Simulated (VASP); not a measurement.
Wanted: the native input for a VASP 6.6.1 run.

| Property | Result |
| --- | --- |
| Task | single point |
| Functional | PBEsol |
| Potentials or basis | VASP PAW PBE potentials, release 64 (Cd, S) |
| Cutoff | 520 eV |
| k mesh | 12 × 12 × 12 |
| Occupations | gaussian, width 0.05 eV |
| Spin | no spin polarisation |
| Dipole correction | no |
| Further INCAR settings | ALGO = Normal; EDIFF = 1e-06; NBANDS = 16 |

The structure of CdS lies in POSCAR:

```
CdS
1.0
    0.0224940035      2.7166258548      2.7160752060
    2.8601249321      0.0026155818      2.7359536277
    2.8924755491      2.7688548935     -0.0297350352
Cd S
1 1
Direct
    0.0088023437     -0.0011604493     -0.0015091289
    0.4911976563      0.5011604493      0.5015091289
```

This cell differs from its parent crystal: atoms moved at random and the cell strained at random.

These files were run (other wordings do the same):

INCAR

```
SYSTEM = CdS
  PREC = Accurate
  ENCUT = 520
  EDIFF = 1E-6
  ISMEAR = 0
  SIGMA = 0.05
  LREAL = .False.
  LASPH = .True.
  NELM = 100
  ALGO = Normal
  ISIF = 2
  LWAVE = .False.
  LCHARG = .False.
  GGA = PS
  NBANDS = 16
```

KPOINTS

```
regular mesh
0
Gamma
  12 12 12
  0 0 0
```

Potentials or basis: VASP PAW PBE potentials, release 64 (Cd, S).

Launch:

```console
$ cat potpaw_PBE.64/Cd/POTCAR potpaw_PBE.64/S/POTCAR > POTCAR
$ mpirun -np 1 vasp_std > vasp.out
```

It gave:

| Quantity | Value |
| --- | --- |
| Pressure | -5.5 GPa |
| Largest force | 0.073 eV/Å |
| Band gap on the k mesh | zero (bands 9 and 10 overlap by 0.06 eV) |

Caveat: the cell differs from its parent crystal (atoms moved at random and the cell strained at random); the cell stands under tension; semilocal functionals underestimate gaps, and a narrow one can read as zero; the PAW data sets were made with another functional, which shifts forces and pressure a little.

Run time: 5.9 min on 1 thread of Intel(R) Xeon(R) 6975P-C (Granite Rapids), with other jobs on the host, peak memory 0.64 GiB.
